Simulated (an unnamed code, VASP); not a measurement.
P in VASP and in the unnamed code

```
CELL_PARAMETERS angstrom
4.88327 0.00000 0.00000
0.00000 4.88327 0.00000
0.00000 0.00000 4.88327
ATOMIC_POSITIONS crystal
P 0.50000 0.50000 0.50000
P 0.00000 0.00000 0.00000
P 0.25000 0.00000 0.50000
P 0.50000 0.25000 0.00000
P 0.50000 0.75000 0.00000
P 0.75000 0.00000 0.50000
P 0.00000 0.50000 0.75000
P 0.00000 0.50000 0.25000
```

Alike in both runs: functional r2SCAN; k mesh 4 × 4 × 4; occupations gaussian, width 0.1 eV; no spin polarisation.

The unnamed code relaxed the structure, and its values are those at the end. VASP's run is a single point on that final structure, the one shown.

|  | VASP | unnamed code |
| --- | --- | --- |
| version | VASP 6.6.1 | unnamed code |
| potentials or method | VASP PAW PBE potentials, release 64 (P) | scalar-relativistic, plane waves, PAW |
| plane-wave cutoff (eV) | 520 | 500 |
| valence electrons in the cell | 40 | 40 |

|  | VASP | unnamed code | unnamed code less VASP |
| --- | --- | --- | --- |
| gap on the k mesh at the Fermi level (eV) | none | none | - |
| pressure (GPa) | 0.1 | 0.1 | +0.07 |

VASP's potentials were made for PBE, not for r2SCAN. A gap of «none» marks a metal or a gap that the smearing closes.
